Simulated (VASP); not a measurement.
# BeN2 (Fm-3m) in VASP: single point with PBE

Aim: the single point of BeN2 with PBE.

Program: VASP 6.6.1. These are calculated values, not measurements. Logs are shortened: lines on timing, memory, paths and dates and some standing lists are left out, and cuts for length are marked.

## 1. The cell of the first run

The structure is cubic, space group Fm-3m (No. 225). Conventional cell: a = 4.590 Å, b = 4.590 Å, c = 4.590 Å, α = 90.00°, β = 90.00°, γ = 90.00°. Be (site symmetry m-3m) has 8 N at 1.99 Å within 2.6 Å. N (site symmetry -43m) has 4 Be at 1.99 Å and 6 N at 2.30 Å within 2.6 Å.

## 2. Single point, PBE

The input, POSCAR:

```
BeN2
1.0
    0.0000000000      2.2950990000      2.2950990000
    2.2950990000      0.0000000000      2.2950990000
    2.2950990000      2.2950990000      0.0000000000
Be N
1 2
Direct
    0.0000000000      0.0000000000      0.0000000000
    0.2500000000      0.2500000000      0.2500000000
    0.7500000000      0.7500000000      0.7500000000
```

The input, INCAR.step1:

```
SYSTEM = BeN2
  PREC = Accurate
  ENCUT = 520
  EDIFF = 1E-6
  ISMEAR = -1
  SIGMA = 0.1
  LREAL = .False.
  LASPH = .True.
  NELM = 120
  ALGO = Normal
  ISIF = 2
  LWAVE = .False.
  LCHARG = .True.
  GGA = PE
  NBANDS = 13
  GGA_COMPAT = .False.
  NEDOS = 2001
  LORBIT = 11
```

The input, KPOINTS.step1:

```
regular mesh
0
Gamma
  13 13 13
  0 0 0
```

The input, INCAR.step2:

```
SYSTEM = BeN2
  PREC = Accurate
  ENCUT = 520
  EDIFF = 1E-6
  ISMEAR = -5
  SIGMA = 0.1
  LREAL = .False.
  LASPH = .True.
  NELM = 120
  ALGO = Normal
  ISIF = 2
  LWAVE = .False.
  LCHARG = .False.
  GGA = PE
  LORBIT = 11
  NEDOS = 2001
  ICHARG = 11
  GGA_COMPAT = .False.
```

The input, KPOINTS.step2:

```
regular mesh
0
Gamma
  20 20 20
  0 0 0
```

Potentials or basis: VASP PAW PBE potentials, release 64 (Be, N).

On the command line:

```console
$ cat potpaw_PBE.64/Be/POTCAR potpaw_PBE.64/N/POTCAR > POTCAR
$ cp INCAR.step1 INCAR
$ cp KPOINTS.step1 KPOINTS
$ mpirun -np 1 vasp_std > vasp.out
$ cp INCAR.step2 INCAR
$ cp KPOINTS.step2 KPOINTS
$ mpirun -np 1 vasp_std > vasp.out
```

OUTCAR:

```text
SYSTEM = BeN2
   PREC = Accurate
   ENCUT = 520
   EDIFF = 1E-6
   ISMEAR = -5
   LREAL = .False.
   LASPH = .True.
   NELM = 120
   ISIF = 2
   GGA = PE
   LORBIT = 11
   ICHARG = 11

 ion  position               nearest neighbor table
   1  0.000  0.000  0.000-   3 1.99   3 1.99   3 1.99   2 1.99   2 1.99   2 1.99   3 1.99   2 1.99

   2  0.250  0.250  0.250-   1 1.99   1 1.99   1 1.99   1 1.99
   3  0.750  0.750  0.750-   1 1.99   1 1.99   1 1.99   1 1.99

  LATTYP: Found a face centered cubic cell.
 ALAT       =     4.5901980000

  Lattice vectors:

 A1 = (   0.0000000000,   2.2950990000,   2.2950990000)
 A2 = (   2.2950990000,   0.0000000000,   2.2950990000)
 A3 = (   2.2950990000,   2.2950990000,   0.0000000000)

Analysis of symmetry for initial positions (statically):
=====================================================================
 Subroutine PRICEL returns:
 Original cell was already a primitive cell.

 Routine SETGRP: Setting up the symmetry group for a
 face centered cubic supercell.

 Subroutine GETGRP returns: Found 48 space group operations
 (whereof 48 operations were pure point group operations)
 out of a pool of 48 trial point group operations.

The static configuration has the point symmetry O_h .

Analysis of symmetry for dynamics (positions and initial velocities):
=====================================================================
 Subroutine PRICEL returns:
 Original cell was already a primitive cell.

 Routine SETGRP: Setting up the symmetry group for a
 face centered cubic supercell.

 Subroutine GETGRP returns: Found 48 space group operations
 (whereof 48 operations were pure point group operations)
 out of a pool of 48 trial point group operations.

The dynamic configuration has the point symmetry O_h .

 Subroutine INISYM returns: Found 48 space group operations
 (whereof 48 operations are pure point group operations),
 and found     1 'primitive' translations

----------------------------------------------------------------------------------------

                                     Primitive cell

  volume of cell :      24.1788

  direct lattice vectors                    reciprocal lattice vectors
     0.000000000  2.295099000  2.295099000    -0.217855526  0.217855526  0.217855526
     2.295099000  0.000000000  2.295099000     0.217855526 -0.217855526  0.217855526
     2.295099000  2.295099000  0.000000000     0.217855526  0.217855526 -0.217855526

  length of vectors
     3.245760133  3.245760133  3.245760133     0.377336840  0.377336840  0.377336840

  position of ions in fractional coordinates (direct lattice)
     0.000000000  0.000000000  0.000000000
     0.250000000  0.250000000  0.250000000
     0.750000000  0.750000000  0.750000000

  ion indices of the primitive-cell ions
   primitive index   ion index
                 1           1
                 2           2
                 3           3

----------------------------------------------------------------------------------------

 KPOINTS: regular mesh

Automatic generation of k-mesh.
 Grid dimensions read from file:
 generate k-points for:   20   20   20

 Generating k-lattice:

  Cartesian coordinates                     Fractional coordinates (reciprocal lattice)
    -0.010892776  0.010892776  0.010892776     0.050000000  0.000000000  0.000000000
     0.010892776 -0.010892776  0.010892776     0.000000000  0.050000000  0.000000000
     0.010892776  0.010892776 -0.010892776     0.000000000  0.000000000  0.050000000

  Length of vectors
     0.018866842  0.018866842  0.018866842

  Shift w.r.t. Gamma in fractional coordinates (k-lattice)
     0.000000000  0.000000000  0.000000000

 TETIRR: Found   1093 inequivalent tetrahedra from    48000

 Subroutine IBZKPT returns following result:
 ===========================================

 Found    256 irreducible k-points:

 Following reciprocal coordinates:
            Coordinates               Weight
  0.000000  0.000000  0.000000      1.000000
  0.050000  0.000000  0.000000      8.000000
  0.100000  0.000000  0.000000      8.000000
  0.150000  0.000000  0.000000      8.000000
  0.200000  0.000000  0.000000      8.000000
  0.250000  0.000000  0.000000      8.000000
[... 16 lines left out ...]
 -0.400000  0.050000  0.000000     24.000000
 -0.350000  0.050000  0.000000     24.000000
 [... further k-points ...]
   k-points           NKPTS =    256   k-points in BZ     NKDIM =    256   number of bands    NBANDS=     10
   number of dos      NEDOS =   2001   number of ions     NIONS =      3
   total plane-waves  NPLWV =  13824
   dimension x,y,z NGX =    24 NGY =   24 NGZ =   24
   dimension x,y,z NGXF=    48 NGYF=   48 NGZF=   48
   ions per type =               1   2
   NGX,Y,Z   is equivalent  to a cutoff of  12.29, 12.29, 12.29 a.u.
   NGXF,Y,Z  is equivalent  to a cutoff of  24.59, 24.59, 24.59 a.u.
 SYSTEM =  BeN2
   PREC   = accura    normal or accurate (medium, high low for compatibility)
   ISTART =      0    job   : 0-new  1-cont  2-samecut
   ICHARG =     11    charge: 1-file 2-atom 10-const
   ISPIN  =      1    spin polarized calculation?
   LNONCOLLINEAR =      F non collinear calculations
   LSORBIT =      F    spin-orbit coupling
   LASPH  =      T    aspherical Exc in radial PAW
   ENCUT  =  520.0 eV  38.22 Ry    6.18 a.u.   6.03  6.03  6.03*2*pi/ulx,y,z
   NELM   =    120;   NELMIN=  2; NELMDL=  0     # of ELM steps
   EDIFF  = 0.1E-05   stopping-criterion for ELM
   LREAL  =      F    real-space projection
   EDIFFG = 0.1E-04   stopping-criterion for IOM
   NSW    =      0    number of steps for IOM
   IBRION =     -1    ionic relax: 0-MD 1-quasi-New 2-CG
   NFREE  =      0    steps in history (QN), initial steepest desc. (CG)
   ISIF   =      2    stress and relaxation
   ISYM   =      2    0-nonsym 1-usesym 2-fastsym
   POTIM  = 0.5000    time-step for ionic-motion
   TEBEG  =    0.0;   TEEND  =   0.0 temperature during run
   PSTRESS=    0.0 pullay stress
   NELECT =      12.0000    total number of electrons
   NUPDOWN=      -1.0000    fix difference up-down
   EMIN   =  10.00;   EMAX   =-10.00  energy-range for DOS
   EFERMI =   0.00;   METHOD = LEGACY
   ISMEAR =    -5;   SIGMA  =   0.10  broadening in eV -4-tet -1-fermi 0-gaus
   EFERMI_NEDOS =   21; number of points for ismear=-14 and -15
   IALGO  =     38    algorithm
   IMIX   =      4    mixing-type and parameters
     AMIX     =   0.40;   BMIX     =  1.00
     AMIX_MAG =   1.60;   BMIX_MAG =  1.00
  volume/ion in A,a.u.               =       8.06        54.39
  Fermi-wavevector in a.u.,A,eV,Ry     =   1.296156  2.449379 22.858053  1.680019
  Thomas-Fermi vector in A             =   2.427630
   LORBIT       =     11    0 simple, 1 ext, 2 COOP (PROOUT), +10 PAW based schemes
   GGA     = PE    functional components
   LHFCALC =     F    Hartree Fock is set to
   AEXX    =    0.0000 exact exchange contribution
   IVDW    =     0    specifies the selected vdW correction
   LEPSILON=     F    determine dielectric tensor
   LRPA    =     F    only Hartree local field effects (RPA)
 non-spin polarized calculation
 Fermi weights with tetrahedron method with Bloechl corrections
  energy-cutoff  :      520.00
  volume of cell :       24.18
 maximum number of plane-waves:       666

 number of electron      11.9999997 magnetization

 Free energy of the ion-electron system (eV)
  ---------------------------------------------------
  ext. energy  EPLUGINS =         0.00000000
  ---------------------------------------------------
  free energy    TOTEN  =       -16.15967602 eV

  energy without entropy =      -16.15967602  energy(sigma->0) =      -16.15967602

 E-fermi :   4.6728     XC(G=0): -11.3160

 val. band max:        4.7465525498   @ k =  -0.3500   0.3000   0.0000
 cond. band min:       4.5352410071   @ k =   0.2500   0.0000   0.0000
 fundamental gap:     -0.2113115427
 Fermi energy:         4.6727600291

 k-point     1 :       0.0000    0.0000    0.0000
  band No.  band energies     occupation
      1     -12.9654      2.00000
      2      -4.8527      2.00000
      3       1.8424      2.00000
      4       1.8424      2.00000
      5       1.8424      2.00000
      6       5.3249      0.00000
      7       5.3249      0.00000
      8       5.3249      0.00000
      9      12.7938      0.00000
     10      12.7938      0.00000

 k-point     2 :       0.0500    0.0000    0.0000
  band No.  band energies     occupation
      1     -12.9301      2.00000
      2      -4.9238      2.00000
      3       1.8198      2.00000
      4       1.8408      2.00000
      5       1.8408      2.00000
      6       5.2779      0.00000
      7       5.2779      0.00000
      8       5.2990      0.00000
      9      12.8633      0.00000
     10      12.8634      0.00000

 k-point     3 :       0.1000    0.0000    0.0000
  band No.  band energies     occupation
      1     -12.8245      2.00000
      2      -5.1346      2.00000
      3       1.7665      2.00000
      4       1.8378      2.00000
      5       1.8378      2.00000
      6       5.1414     -0.14209
      7       5.1414      0.00000
      8       5.2133      0.00000
      9      13.0695      0.00000
     10      13.0729      0.00000
[... 248 lines left out ...]
 k-point    23 :      -0.4000    0.0500    0.0000
  band No.  band energies     occupation
      1     -10.5923      2.00000
      2      -8.5891      2.00000
      3       1.3418      2.00000
      4       2.3156      2.00000
      5       2.6444      2.00000
      6       2.9503      2.00000
      7       3.1788      2.00000
      8       4.2433      2.04122
      9      16.0072      0.00000
     10      16.1205      0.00000

 k-point    24 :      -0.3500    0.0500    0.0000
  band No.  band energies     occupation
      1     -11.1006      2.00000
      2      -7.9419      2.00000
      3       1.2240      2.00000
      4       2.3877      2.00000
      5       2.4344      2.00000
      6       3.2559      2.00000
      7       3.2839      2.00000
      8       4.5226      1.45365
      9      15.5651      0.00000
     10      15.5737      0.00000

 [... further k-points ...]

------------------------ aborting loop because EDIFF is reached ----------------------------------------

  FORCE on cell =-STRESS in cart. coord.  units (eV):
  Direction    XX          YY          ZZ          XY          YZ          ZX
  --------------------------------------------------------------------------------------
  -------------------------------------------------------------------------------------
  Total       -2.5438403     -2.5438403     -2.5438403     -0.0000000     -0.0000000      0.0000000
  in kB     -168.5645138   -168.5645138   -168.5645138     -0.0000000     -0.0000000      0.0000000
  external PRESSURE =    -168.5645138 kB  Pullay stress =       0.0000000 kB

 VOLUME and BASIS-vectors are now :
 -----------------------------------------------------------------------------
  energy-cutoff  :      520.00
  volume of cell :       24.18
      direct lattice vectors                 reciprocal lattice vectors
     0.000000000  2.295099000  2.295099000    -0.217855526  0.217855526  0.217855526
     2.295099000  0.000000000  2.295099000     0.217855526 -0.217855526  0.217855526
     2.295099000  2.295099000  0.000000000     0.217855526  0.217855526 -0.217855526

 POSITION                                       TOTAL-FORCE (eV/Angst)
 -----------------------------------------------------------------------------------
      0.00000      0.00000      0.00000         0.000000      0.000000      0.000000
      1.14755      1.14755      1.14755         0.000000      0.000000      0.000000
      3.44265      3.44265      3.44265        -0.000000     -0.000000     -0.000000
 -----------------------------------------------------------------------------------
    total drift:                                0.000000      0.000000      0.000000

  FREE ENERGIE OF THE ION-ELECTRON SYSTEM (eV)
  ---------------------------------------------------
  free  energy   TOTEN  =       -16.1596760202 eV

  energy  without entropy=      -16.1596760202  energy(sigma->0) =      -16.15967602

 total charge

# of ion       s       p       d       tot
------------------------------------------
    1        0.332   0.568   0.000   0.899
    2        1.364   2.088   0.000   3.452
    3        1.364   2.088   0.000   3.452
--------------------------------------------------
tot          3.059   4.744   0.000   7.803
```

Wall time 33 s (1 thread of Intel Xeon 8481C, shared host); peak memory 0.18 GiB.

What came out:

| Quantity | Value |
| --- | --- |
| Valence electrons inside the program's atomic spheres | Be 0.90; N 3.45 |
